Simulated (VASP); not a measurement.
# AlN in VASP: notebook, part 2 of 2

VASP 6.6.1.

## 5. Single point, LDA

This run uses another cell than the first one.

Contents of INCAR:

```
SYSTEM = AlN
  PREC = Accurate
  ENCUT = 520
  EDIFF = 1E-6
  ISMEAR = 0
  SIGMA = 0.02
  LREAL = .FALSE.
  LASPH = .TRUE.
  NELM = 120
  ALGO = Normal
  ISIF = 2
  LWAVE = .FALSE.
  LCHARG = .TRUE.
  LDIPOL = .TRUE.
  IDIPOL = 3
  DIPOL = 0.5 0.5 0.500
  GGA = CA
  LELF = .TRUE.
  LVHAR = .TRUE.
  LVACPOTAV = .TRUE.
  NBANDS = 11
  GGA_COMPAT = .FALSE.
  NELMDL = -8
```

Contents of KPOINTS:

```
Automatic mesh
0
G
  9 9 1
  0 0 0
```

Contents of POSCAR:

```
AlN
1.0
    3.2450000000      0.0000000000      0.0000000000
   -1.6225000000      2.8102524353      0.0000000000
    0.0000000000      0.0000000000     28.0000000000
Al N
1 1
Direct
    0.3333333333      0.6666666667      0.5101964286
    0.6666666667      0.3333333333      0.4898035714
```

Potentials or basis: VASP PAW LDA potentials, release 64 (Al, N).

Run with:

```console
$ cat potpaw_LDA.64/Al/POTCAR potpaw_LDA.64/N/POTCAR > POTCAR
$ mpirun -np 1 vasp_std > vasp.out
```

OUTCAR:

```text
SYSTEM = AlN
   PREC = Accurate
   ENCUT = 520
   EDIFF = 1E-6
   ISMEAR = 0
   LREAL = .FALSE.
   LASPH = .TRUE.
   NELM = 120
   ISIF = 2
   GGA = CA
   NELMDL = -8

 ion  position               nearest neighbor table
   1  0.333  0.667  0.510-   2 1.96   2 1.96   2 1.96
   2  0.667  0.333  0.490-   1 1.96   1 1.96   1 1.96

  LATTYP: Found a hexagonal cell.
 ALAT       =     3.2450000000
 C/A-ratio  =     8.6286594761

  Lattice vectors:

 A1 = (   3.2450000000,   0.0000000000,   0.0000000000)
 A2 = (  -1.6225000000,   2.8102524353,   0.0000000000)
 A3 = (   0.0000000000,   0.0000000000,  28.0000000000)

Analysis of symmetry for initial positions (statically):
=====================================================================
 Subroutine PRICEL returns:
 Original cell was already a primitive cell.

 Routine SETGRP: Setting up the symmetry group for a
 hexagonal supercell.

 Subroutine GETGRP returns: Found  6 space group operations
 (whereof  6 operations were pure point group operations)
 out of a pool of 24 trial point group operations.

The static configuration has the point symmetry C_3v.

Analysis of symmetry for dynamics (positions and initial velocities):
=====================================================================
 Subroutine PRICEL returns:
 Original cell was already a primitive cell.

 Routine SETGRP: Setting up the symmetry group for a
 hexagonal supercell.

 Subroutine GETGRP returns: Found  6 space group operations
 (whereof  6 operations were pure point group operations)
 out of a pool of 24 trial point group operations.

The dynamic configuration has the point symmetry C_3v.

 Subroutine INISYM returns: Found  6 space group operations
 (whereof  6 operations are pure point group operations),
 and found     1 'primitive' translations

----------------------------------------------------------------------------------------

                                     Primitive cell

[... 106 lines left out ...]
   LEPSILON=     F    determine dielectric tensor
   LRPA    =     F    only Hartree local field effects (RPA)
 non-spin polarized calculation
 Gauss-broadening in eV      SIGMA  =   0.02
  energy-cutoff  :      520.00
  volume of cell :      255.34
 maximum number of plane-waves:      6942
   NGX = 13   NGY = 13   NGZ =105

 number of electron       7.9999999 magnetization

 dipolmoment           0.000000      0.000000     -0.161023 electrons x Angstroem

 Free energy of the ion-electron system (eV)
  ---------------------------------------------------
  ext. energy  EPLUGINS =         0.00000000
  ---------------------------------------------------
  free energy    TOTEN  =       -13.78310718 eV

  energy without entropy =      -13.78310718  energy(sigma->0) =      -13.78310718

 E-fermi :  -4.8900     XC(G=0):  -1.5946

 val. band max:       -5.0064490318   @ k =   0.3333   0.3333   0.0000
 cond. band min:      -3.3658884517   @ k =   0.0000   0.0000   0.0000
 fundamental gap:      1.6405605801
 Fermi energy:        -4.8899571071

 k-point     1 :       0.0000    0.0000    0.0000
  band No.  band energies     occupation
      1     -17.7977      2.00000
      2      -7.5545      2.00000
      3      -5.0783      2.00000
      4      -5.0783      2.00000
      5      -3.3659      0.00000
      6      -0.7321      0.00000
      7      -0.2427      0.00000
      8       0.5933      0.00000
      9       1.5131      0.00000
     10       2.3677      0.00000
     11       2.5870      0.00000
[... 141 lines left out ...]
 k-point    12 :       0.3333    0.3333    0.0000
  band No.  band energies     occupation
      1     -16.4455      2.00000
      2      -8.3756      2.00000
      3      -7.8614      2.00000
      4      -5.0064      2.00000
      5      -1.3494      0.00000
      6       0.5258      0.00000
      7       2.6866      0.00000
      8       4.7387      0.00000
      9       5.2812      0.00000
     10       5.3795      0.00000
     11       5.7512      0.00000

------------------------ aborting loop because EDIFF is reached ----------------------------------------

  FORCE on cell =-STRESS in cart. coord.  units (eV):
  Direction    XX          YY          ZZ          XY          YZ          ZX
  --------------------------------------------------------------------------------------
  -------------------------------------------------------------------------------------
  Total       -4.8779514     -4.8779514     -2.1766992      0.0000000      0.0000000      0.0000000
  in kB      -30.6076502    -30.6076502    -13.6581200      0.0000000      0.0000000      0.0000000
  external PRESSURE =     -24.9578068 kB  Pullay stress =       0.0000000 kB

 VOLUME and BASIS-vectors are now :
 -----------------------------------------------------------------------------
  energy-cutoff  :      520.00
  volume of cell :      255.34
      direct lattice vectors                 reciprocal lattice vectors
     3.245000000  0.000000000  0.000000000     0.308166410  0.177919960  0.000000000
    -1.622500000  2.810252435  0.000000000     0.000000000  0.355839919  0.000000000
     0.000000000  0.000000000 28.000000000     0.000000000  0.000000000  0.035714286

 POSITION                                       TOTAL-FORCE (eV/Angst)
 -----------------------------------------------------------------------------------
     -0.00000      1.87350     14.28550        -0.000000      0.000000     -3.805369
      1.62250      0.93675     13.71450         0.000000     -0.000000      3.805369
 -----------------------------------------------------------------------------------
    total drift:                               -0.000000     -0.000000      0.000184

  FREE ENERGIE OF THE ION-ELECTRON SYSTEM (eV)
  ---------------------------------------------------
  free  energy   TOTEN  =       -13.7831071801 eV

  energy  without entropy=      -13.7831071801  energy(sigma->0) =      -13.78310718

 vacuum level on the upper side and lower side of the slab        -0.597         2.599
```

stdout:

```text
POSCAR found type information on POSCAR AlN
 POSCAR found :  2 types and       2 ions
 scaLAPACK will be used
 LDA part: xc-table for (Slater(with rela. corr.)+CA(PZ))
 , standard interpolation
 POSCAR, INCAR and KPOINTS ok, starting setup
 FFT: planning ... GRIDC
 FFT: planning ... GRID_SOFT
 FFT: planning ... GRID
 WAVECAR not read
 entering main loop
 -----------------------------------------------------------------------------
|                                                                             |
|           W    W    AA    RRRRR   N    N  II  N    N   GGGG   !!!           |
|           W    W   A  A   R    R  NN   N  II  NN   N  G    G  !!!           |
|           W    W  A    A  R    R  N N  N  II  N N  N  G       !!!           |
|           W WW W  AAAAAA  RRRRR   N  N N  II  N  N N  G  GGG   !            |
|           WW  WW  A    A  R   R   N   NN  II  N   NN  G    G                |
|           W    W  A    A  R    R  N    N  II  N    N   GGGG   !!!           |
|                                                                             |
|     Did not find any points to average over, which means that no vacuum     |
|     field-free region was found. Please increase the size of  your cell     |
|     in the dimension of the dipole correction to obtain accurate            |
|     workfunction values.                                                    |
|                                                                             |
 -----------------------------------------------------------------------------
```

Wall time 55 s (1 thread of Intel Xeon (Emerald Rapids), shared host); peak memory 0.27 GiB.

What came out:

```yaml
Free_energy: -13.7831 eV
Largest_force: 3.805 eV/Å
Band_gap_on_the_k_mesh: 1.64 eV (least direct gap 1.71 eV)
```

Forces on the atoms (eV/Å):
```
Al   0.000  0.000 -3.805
N    0.000  0.000  3.805
```

Levels at points of the mesh, in eV from the valence-band top:
```tsv
k point	band 1	band 2	band 3	band 4	band 5	band 6	band 7	band 8
(0.00, 0.00, 0.00)	-12.79	-2.55	-0.07	-0.07	1.64	4.27	4.76	5.60
```

## 6. Single point, LDA

Contents of INCAR:

```
PREC = Accurate
ENCUT = 520
EDIFF = 1E-6
ISMEAR = 0
SIGMA = 0.02
LREAL = False
LASPH = True
NELM = 120
ALGO = Normal
ISIF = 2
LWAVE = False
LCHARG = False
LDIPOL = True
IDIPOL = 3
DIPOL = 0.5 0.5 0.500
GGA = CA
NBANDS = 11
GGA_COMPAT = False
NELMDL = -8
```

Contents of KPOINTS:

```
regular mesh
0
Gamma
  9 9 1
```

Contents of POSCAR:

```
AlN
1.0
    2.9470000000      0.0000000000      0.0000000000
   -1.4735000000      2.5521768649      0.0000000000
    0.0000000000      0.0000000000     28.0000000000
Al N
1 1
Direct
    0.3333333333      0.6666666667      0.5076607143
    0.6666666667      0.3333333333      0.4923392857
```

Potentials or basis: VASP PAW LDA potentials, release 64 (Al, N).

Run with:

```console
$ cat potpaw_LDA.64/Al/POTCAR potpaw_LDA.64/N/POTCAR > POTCAR
$ mpirun -np 1 vasp_std > vasp.out
```

Wall time 36 s (1 thread of Intel Xeon (Emerald Rapids), shared host); peak memory 0.26 GiB.

Results (log left out):

```yaml
Free_energy: -14.3845 eV
Largest_force: 2.133 eV/Å
Band_gap_on_the_k_mesh: 1.91 eV (least direct gap 1.93 eV)
```

Forces on the atoms (eV/Å):
```
Al   0.000  0.000 -2.133
N    0.000  0.000  2.133
```

Levels at points of the mesh, in eV from the valence-band top:
```tsv
k point	band 1	band 2	band 3	band 4	band 5	band 6	band 7	band 8
(0.00, 0.00, 0.00)	-13.83	-2.97	-0.01	-0.01	1.91	4.36	4.86	5.80
```

## 7. The runs side by side

| cell | gap on the mesh (eV) | largest force (eV/Å) |
| --- | --- | --- |
| a = 2.947, b = 2.947, c = 28.000 Å, angles 90.0, 90.0, 120.0°, 2 atoms, atomic positions A | 3.02 | 0.64 |
| a = 3.195, b = 3.195, c = 28.000 Å, angles 90.0, 90.0, 120.0°, 2 atoms, atomic positions B | none | 6.23 |
| a = 3.245, b = 3.245, c = 28.000 Å, angles 90.0, 90.0, 120.0°, 2 atoms, atomic positions C | 1.11 | 4.73 |
| a = 3.245, b = 3.245, c = 28.000 Å, angles 90.0, 90.0, 120.0°, 2 atoms, atomic positions D | 1.64 | 3.81 |
| a = 2.947, b = 2.947, c = 28.000 Å, angles 90.0, 90.0, 120.0°, 2 atoms, atomic positions E | 1.91 | 2.13 |

Alike in all rows: task single point; level LDA; potentials or basis VASP PAW LDA potentials, release 64 (Al, N); no spin polarisation; k mesh 9 × 9 × 1; cutoff (eV) 520; smearing gaussian 0.02 eV.

Absolute energies hang on the potentials; compare differences alone.

The gap in the log of VASP goes by the Fermi energy; the results here count the filled bands.